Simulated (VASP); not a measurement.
# Ge (Fd-3m) in VASP: single point with PBE

Aim: the single point of Ge with PBE.

Everything below comes from runs of VASP 6.6.1. Logs are shortened: lines on timing, memory, paths and dates and some standing lists are left out, and cuts for length are marked.

## 1. The cell of the first run

The structure is cubic, space group Fd-3m (No. 227). Conventional cell: a = 5.762 Å, b = 5.762 Å, c = 5.762 Å, α = 90.00°, β = 90.00°, γ = 90.00°. Ge (site symmetry -43m) has 4 Ge at 2.49 Å within 3.3 Å.

## 2. Single point, PBE

Input file INCAR:

```
SYSTEM = Ge
  PREC = Accurate
  ENCUT = 500
  EDIFF = 1E-6
  ISMEAR = 0
  SIGMA = 0.1
  LREAL = .False.
  LASPH = .True.
  NELM = 120
  ALGO = Normal
  ISIF = 2
  LWAVE = .False.
  LCHARG = .True.
  GGA = PE
  LELF = .True.
  LVHAR = .True.
  NBANDS = 21
  GGA_COMPAT = .False.
```

Input file KPOINTS:

```
Automatic mesh
0
Gamma
  12 12 12
  0 0 0
```

Input file POSCAR:

```
Ge
1.0
    0.0000000000      2.8807770258      2.8807770258
    2.8807770258      0.0000000000      2.8807770258
    2.8807770258      2.8807770258      0.0000000000
Ge
2
Direct
    0.0000000000      0.0000000000      0.0000000000
    0.2500000000      0.2500000000      0.2500000000
```

Potentials or basis: VASP PAW PBE potentials, release 64 (Ge_d).

Command:

```
cat potpaw_PBE.64/Ge_d/POTCAR > POTCAR
mpirun -np 1 vasp_std > vasp.out
```

OUTCAR:

```text
SYSTEM = Ge
   PREC = Accurate
   ENCUT = 500
   EDIFF = 1E-6
   ISMEAR = 0
   LREAL = .False.
   LASPH = .True.
   NELM = 120
   ISIF = 2
   GGA = PE

 ion  position               nearest neighbor table
   1  0.000  0.000  0.000-   2 2.49   2 2.49   2 2.49   2 2.49
   2  0.250  0.250  0.250-   1 2.49   1 2.49   1 2.49   1 2.49

  LATTYP: Found a face centered cubic cell.
 ALAT       =     5.7615540516

  Lattice vectors:

 A1 = (   0.0000000000,   2.8807770258,   2.8807770258)
 A2 = (   2.8807770258,   0.0000000000,   2.8807770258)
 A3 = (   2.8807770258,   2.8807770258,   0.0000000000)

Analysis of symmetry for initial positions (statically):
=====================================================================
 Subroutine PRICEL returns:
 Original cell was already a primitive cell.

 Routine SETGRP: Setting up the symmetry group for a
 face centered cubic supercell.

 Subroutine GETGRP returns: Found 48 space group operations
 (whereof 24 operations were pure point group operations)
 out of a pool of 48 trial point group operations.

The static configuration has the point symmetry T_d .
 The point group associated with its full space group is O_h .

Analysis of symmetry for dynamics (positions and initial velocities):
=====================================================================
 Subroutine PRICEL returns:
 Original cell was already a primitive cell.

 Routine SETGRP: Setting up the symmetry group for a
 face centered cubic supercell.

 Subroutine GETGRP returns: Found 48 space group operations
 (whereof 24 operations were pure point group operations)
 out of a pool of 48 trial point group operations.

The dynamic configuration has the point symmetry T_d .
 The point group associated with its full space group is O_h .

 Subroutine INISYM returns: Found 48 space group operations
 (whereof 24 operations are pure point group operations),
 and found     1 'primitive' translations

----------------------------------------------------------------------------------------

                                     Primitive cell

  volume of cell :      47.8144

  direct lattice vectors                    reciprocal lattice vectors
     0.000000000  2.880777026  2.880777026    -0.173564283  0.173564283  0.173564283
     2.880777026  0.000000000  2.880777026     0.173564283 -0.173564283  0.173564283
     2.880777026  2.880777026  0.000000000     0.173564283  0.173564283 -0.173564283

  length of vectors
     4.074033940  4.074033940  4.074033940     0.300622157  0.300622157  0.300622157

  position of ions in fractional coordinates (direct lattice)
     0.000000000  0.000000000  0.000000000
     0.250000000  0.250000000  0.250000000

  ion indices of the primitive-cell ions
   primitive index   ion index
                 1           1
                 2           2

----------------------------------------------------------------------------------------

 KPOINTS: Automatic mesh

Automatic generation of k-mesh.
 Grid dimensions read from file:
 generate k-points for:   12   12   12

 Generating k-lattice:

  Cartesian coordinates                     Fractional coordinates (reciprocal lattice)
    -0.014463690  0.014463690  0.014463690     0.083333333  0.000000000  0.000000000
     0.014463690 -0.014463690  0.014463690     0.000000000  0.083333333  0.000000000
     0.014463690  0.014463690 -0.014463690     0.000000000  0.000000000  0.083333333

  Length of vectors
     0.025051846  0.025051846  0.025051846

  Shift w.r.t. Gamma in fractional coordinates (k-lattice)
     0.000000000  0.000000000  0.000000000

 Subroutine IBZKPT returns following result:
 ===========================================

 Found     72 irreducible k-points:

 Following reciprocal coordinates:
            Coordinates               Weight
  0.000000  0.000000  0.000000      1.000000
  0.083333  0.000000  0.000000      8.000000
  0.166667  0.000000  0.000000      8.000000
  0.250000  0.000000  0.000000      8.000000
  0.333333  0.000000  0.000000      8.000000
  0.416667  0.000000  0.000000      8.000000
[... 16 lines left out ...]
  0.500000  0.166667  0.000000     24.000000
 -0.416667  0.166667  0.000000     24.000000
 [... further k-points ...]
   k-points           NKPTS =     72   k-points in BZ     NKDIM =     72   number of bands    NBANDS=     21
   number of dos      NEDOS =    301   number of ions     NIONS =      2
   total plane-waves  NPLWV =  27000
   dimension x,y,z NGX =    30 NGY =   30 NGZ =   30
   dimension x,y,z NGXF=    60 NGYF=   60 NGZF=   60
   ions per type =               2
   NGX,Y,Z   is equivalent  to a cutoff of  12.24, 12.24, 12.24 a.u.
   NGXF,Y,Z  is equivalent  to a cutoff of  24.48, 24.48, 24.48 a.u.
 SYSTEM =  Ge
   PREC   = accura    normal or accurate (medium, high low for compatibility)
   ISTART =      0    job   : 0-new  1-cont  2-samecut
   ICHARG =      2    charge: 1-file 2-atom 10-const
   ISPIN  =      1    spin polarized calculation?
   LNONCOLLINEAR =      F non collinear calculations
   LSORBIT =      F    spin-orbit coupling
   LASPH  =      T    aspherical Exc in radial PAW
   ENCUT  =  500.0 eV  36.75 Ry    6.06 a.u.   7.43  7.43  7.43*2*pi/ulx,y,z
   NELM   =    120;   NELMIN=  2; NELMDL= -5     # of ELM steps
   EDIFF  = 0.1E-05   stopping-criterion for ELM
   LREAL  =      F    real-space projection
   EDIFFG = 0.1E-04   stopping-criterion for IOM
   NSW    =      0    number of steps for IOM
   IBRION =     -1    ionic relax: 0-MD 1-quasi-New 2-CG
   NFREE  =      0    steps in history (QN), initial steepest desc. (CG)
   ISIF   =      2    stress and relaxation
   ISYM   =      2    0-nonsym 1-usesym 2-fastsym
   POTIM  = 0.5000    time-step for ionic-motion
   TEBEG  =    0.0;   TEEND  =   0.0 temperature during run
   PSTRESS=    0.0 pullay stress
   NELECT =      28.0000    total number of electrons
   NUPDOWN=      -1.0000    fix difference up-down
   EMIN   =  10.00;   EMAX   =-10.00  energy-range for DOS
   EFERMI =   0.00;   METHOD = LEGACY
   ISMEAR =     0;   SIGMA  =   0.10  broadening in eV -4-tet -1-fermi 0-gaus
   EFERMI_NEDOS =   21; number of points for ismear=-14 and -15
   IALGO  =     38    algorithm
   IMIX   =      4    mixing-type and parameters
     AMIX     =   0.40;   BMIX     =  1.00
     AMIX_MAG =   1.60;   BMIX_MAG =  1.00
  volume/ion in A,a.u.               =      23.91       161.33
  Fermi-wavevector in a.u.,A,eV,Ry     =   1.369645  2.588253 25.523524  1.875926
  Thomas-Fermi vector in A             =   2.495501
   LORBIT       =      0    0 simple, 1 ext, 2 COOP (PROOUT), +10 PAW based schemes
   GGA     = PE    functional components
   LHFCALC =     F    Hartree Fock is set to
   AEXX    =    0.0000 exact exchange contribution
   IVDW    =     0    specifies the selected vdW correction
   LEPSILON=     F    determine dielectric tensor
   LRPA    =     F    only Hartree local field effects (RPA)
 non-spin polarized calculation
 Gauss-broadening in eV      SIGMA  =   0.10
  energy-cutoff  :      500.00
  volume of cell :       47.81
 maximum number of plane-waves:      1243
 NGX is ok and might be reduce to    30

 number of electron      27.9999979 magnetization

 Free energy of the ion-electron system (eV)
  ---------------------------------------------------
  ext. energy  EPLUGINS =         0.00000000
  ---------------------------------------------------
  free energy    TOTEN  =        -9.03577271 eV

  energy without entropy =       -9.03532723  energy(sigma->0) =       -9.03554997

 E-fermi :   4.4544     XC(G=0):  -9.6690

 val. band max:        4.3209613841   @ k =   0.0833   0.0000   0.0000
 cond. band min:       4.4752798529   @ k =   0.0000   0.0000   0.0000
 fundamental gap:      0.1543184688
 Fermi energy:         4.4544215790

 k-point     1 :       0.0000    0.0000    0.0000
  band No.  band energies     occupation
      1     -20.2709      2.00000
      2     -20.2709      2.00000
      3     -20.2709      2.00000
      4     -20.2388      2.00000
      5     -20.2388      2.00000
      6     -20.0559      2.00000
[... 13 lines left out ...]
     20      13.8136      0.00000
     21      13.8136      0.00000

 k-point     2 :       0.0833    0.0000    0.0000
  band No.  band energies     occupation
      1     -20.2745      2.00000
      2     -20.2745      2.00000
      3     -20.2699      2.00000
      4     -20.2338      2.00000
      5     -20.2338      2.00000
      6     -20.0625      2.00000
[... 13 lines left out ...]
     20      13.2857      0.00000
     21      13.2857      0.00000

 k-point     3 :       0.1667    0.0000    0.0000
  band No.  band energies     occupation
      1     -20.2811      2.00000
      2     -20.2811      2.00000
      3     -20.2671      2.00000
      4     -20.2239      2.00000
      5     -20.2239      2.00000
      6     -20.0718      2.00000
[... 13 lines left out ...]
     20      12.7530      0.00000
     21      12.7530      0.00000

 k-point     4 :       0.2500    0.0000    0.0000
  band No.  band energies     occupation
      1     -20.2866      2.00000
      2     -20.2866      2.00000
      3     -20.2632      2.00000
      4     -20.2143      2.00000
      5     -20.2143      2.00000
      6     -20.0795      2.00000
[... 13 lines left out ...]
     20      12.7230      0.00000
     21      12.7230      0.00000

 k-point     5 :       0.3333    0.0000    0.0000
  band No.  band energies     occupation
      1     -20.2900      2.00000
      2     -20.2900      2.00000
      3     -20.2592      2.00000
      4     -20.2073      2.00000
      5     -20.2073      2.00000
      6     -20.0847      2.00000
[... 13 lines left out ...]
     20      13.3158      0.00000
     21      13.3158      0.00000
[... 382 lines left out ...]
     20      14.0002      0.00000
     21      14.5806      0.00000

 k-point    22 :       0.4167    0.1667    0.0000
  band No.  band energies     occupation
      1     -20.3029      2.00000
      2     -20.2923      2.00000
      3     -20.2499      2.00000
      4     -20.1988      2.00000
      5     -20.1810      2.00000
      6     -20.1240      2.00000
[... 13 lines left out ...]
     20      14.2914      0.00000
     21      15.3936      0.00000

 k-point    23 :       0.5000    0.1667    0.0000
  band No.  band energies     occupation
      1     -20.3064      2.00000
      2     -20.2953      2.00000
      3     -20.2405      2.00000
      4     -20.1911      2.00000
      5     -20.1840      2.00000
      6     -20.1182      2.00000
[... 13 lines left out ...]
     20      15.1315      0.00000
     21      15.4441      0.00000

 k-point    24 :      -0.4167    0.1667    0.0000
  band No.  band energies     occupation
      1     -20.3067      2.00000
      2     -20.2974      2.00000
      3     -20.2357      2.00000
      4     -20.1918      2.00000
      5     -20.1857      2.00000
      6     -20.1066      2.00000
[... 13 lines left out ...]
     20      13.9710      0.00000
     21      14.5845      0.00000

 [... further k-points ...]

------------------------ aborting loop because EDIFF is reached ----------------------------------------

  FORCE on cell =-STRESS in cart. coord.  units (eV):
  Direction    XX          YY          ZZ          XY          YZ          ZX
  --------------------------------------------------------------------------------------
  -------------------------------------------------------------------------------------
  Total       -0.0350867     -0.0350867     -0.0350867      0.0000000      0.0000000      0.0000000
  in kB       -1.1756927     -1.1756927     -1.1756927      0.0000000      0.0000000      0.0000000
  external PRESSURE =      -1.1756927 kB  Pullay stress =       0.0000000 kB

 VOLUME and BASIS-vectors are now :
 -----------------------------------------------------------------------------
  energy-cutoff  :      500.00
  volume of cell :       47.81
      direct lattice vectors                 reciprocal lattice vectors
     0.000000000  2.880777026  2.880777026    -0.173564283  0.173564283  0.173564283
     2.880777026  0.000000000  2.880777026     0.173564283 -0.173564283  0.173564283
     2.880777026  2.880777026  0.000000000     0.173564283  0.173564283 -0.173564283

 POSITION                                       TOTAL-FORCE (eV/Angst)
 -----------------------------------------------------------------------------------
      0.00000      0.00000      0.00000         0.000000      0.000000      0.000000
      1.44039      1.44039      1.44039        -0.000000     -0.000000     -0.000000
 -----------------------------------------------------------------------------------
    total drift:                                0.000000      0.000000      0.000000

  FREE ENERGIE OF THE ION-ELECTRON SYSTEM (eV)
  ---------------------------------------------------
  free  energy   TOTEN  =        -9.0357727115 eV

  energy  without entropy=       -9.0353272319  energy(sigma->0) =       -9.03554997
```

Run time: 68 s. Hardware: 1 thread of Intel Xeon 8481C, shared host; peak memory 0.2 GiB.

Results:

| Item | Value |
| --- | --- |
| Free energy | -9.0358 eV |
| Pressure | -0.1 GPa |
| Band gap on the k mesh | zero (filled and empty bands touch) |

Levels at points of the mesh, in eV from the Fermi level:
```csv
k point,band 12,band 13,band 14,band 15,band 16,band 17
"(0.00, 0.00, 0.00)",-0.43,0.02,0.02,0.02,2.55,2.55
"(0.50, 0.00, 0.00)",-7.34,-1.30,-1.30,0.04,3.74,3.74
"(0.50, 0.50, 0.00)",-8.67,-2.87,-2.87,0.84,0.84,9.09
```

Caveat: semilocal functionals underestimate gaps, and a narrow one can read as zero.

The gap in the log of VASP goes by the Fermi energy; the results here count the filled bands.